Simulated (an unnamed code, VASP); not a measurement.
# Eu in VASP and in the unnamed code

```
Eu
1.0
    -2.05443    2.05443    2.05443
     2.05443   -2.05443    2.05443
     2.05443    2.05443   -2.05443
Eu
1
Direct
  0.00000 0.00000 0.00000
```

Alike in both runs: task single point; functional LDA; k mesh 11 × 11 × 11; occupations gaussian, width 0.3 eV; collinear spin.

|  | VASP | unnamed code |
| --- | --- | --- |
| version | VASP 6.6.1 | unnamed code |
| potentials or method | VASP PAW PBE potentials, release 64 (Eu) | plane waves (420 eV) with PAW, scalar-relativistic |
| plane-wave cutoff (eV) | 520 | 420 |
| valence electrons in the cell | 17 | 17 |

The unnamed code gave:

| Item | Value |
| --- | --- |
| pressure (GPa) | 0.0 |
| net moment per atom (μB) | 7.18 |
| size of the moment on the site where the two differ most (μB) | 6.93 |

Question: What did VASP give for the same quantities?

Answer: Pressure (GPa): -0.3; net moment per atom (μB): 7.13; size of the moment on the site where the two differ most (μB): 6.63.

VASP's potentials were made for PBE, not for LDA, and the unnamed code warns of the same on its side. LDA's correlation is that of Perdew and Zunger in VASP and of Perdew and Wang (1992) in the unnamed code. Site moments also hang on the region over which each program counts them.

Neither program's run includes spin-orbit coupling.

Time and hardware:

- unnamed code: 3.3 s of wall time on 2 threads of an Arm Neoverse V1, started by `dft run input.yaml --threads 2 --pin off --max-ram 5120MiB --backend cpu --events-out ev --progress --plain --runs-dir out`.

Each time is that of a single run on a shared host, so it is rough. A run may also have computed things that aren't shown. The unnamed code was a development build.
